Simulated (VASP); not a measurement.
Set up this calculation in VASP 6.6.1, as the native input.

* Task: relaxation of cell and atoms
* Functional: PBE
* Potentials or basis: VASP PAW PBE potentials, release 64 (Sb, S)
* Cutoff: 500 eV
* k mesh: 6 × 6 × 6
* Occupations: gaussian, width 0.1 eV
* Spin: no spin polarisation
* Dipole correction: no
* Further INCAR settings: ALGO = Normal; EDIFF = 1e-07; IBRION = 2; EDIFFG = -0.04; NSW = 90; ISIF = 3

The structure of SbS lies in POSCAR:

```
SbS
1.0
    0.0000000000      3.1995151575      3.1995151575
    3.1995151575      0.0000000000      3.1995151575
    3.1995151575      3.1995151575      0.0000000000
Sb S
1 1
Direct
    0.5000000000      0.5000000000      0.5000000000
    0.7500000000      0.7500000000      0.7500000000
```

The cell was generated, and may not be a known phase.

The input as run:

INCAR

```
  ALGO = Normal
  EDIFF = 1E-7
  EDIFFG = -0.04
  ENCUT = 500
  GGA = PE
  GGA_COMPAT = F
  IBRION = 2
  ISIF = 3
  ISMEAR = 0
  LASPH = T
  LCHARG = F
  LREAL = F
  LWAVE = F
  NELM = 120
  NELMIN = 4
  NSW = 90
  PREC = Accurate
  SIGMA = 0.1
```

KPOINTS

```
k-points
0
Gamma
  6 6 6
```

Potentials or basis: VASP PAW PBE potentials, release 64 (Sb, S).

Launch:

```sh
$ cat potpaw_PBE.64/Sb/POTCAR potpaw_PBE.64/S/POTCAR > POTCAR
$ mpirun -np 1 vasp_std > vasp.out
```

It gave:

The relaxed volume is 32.24 Å³/atom and the relaxed cell is a = 4.501 Å, b = 4.501 Å, c = 4.501 Å, α = 60.00°, β = 60.00°, γ = 60.00°. The space group after relaxing (to 0.1 Å) is F-43m (No. 216) and the energy gained by relaxing is 0.7 meV/atom. The ionic steps are 2. The pressure after relaxing is 0.1 GPa and the band gap on the k mesh is zero (an odd number of electrons rules out a gap without spin polarisation).

Caveat: spin-orbit coupling is left out, which moves the levels of the heavy elements; an odd number of electrons without spin polarisation forces a metal; a magnetic or distorted state may lie lower.

Wall time 19 s on 1 thread of Intel(R) Xeon(R) Processor (Emerald Rapids), with other jobs on the host, peak memory 0.21 GiB.
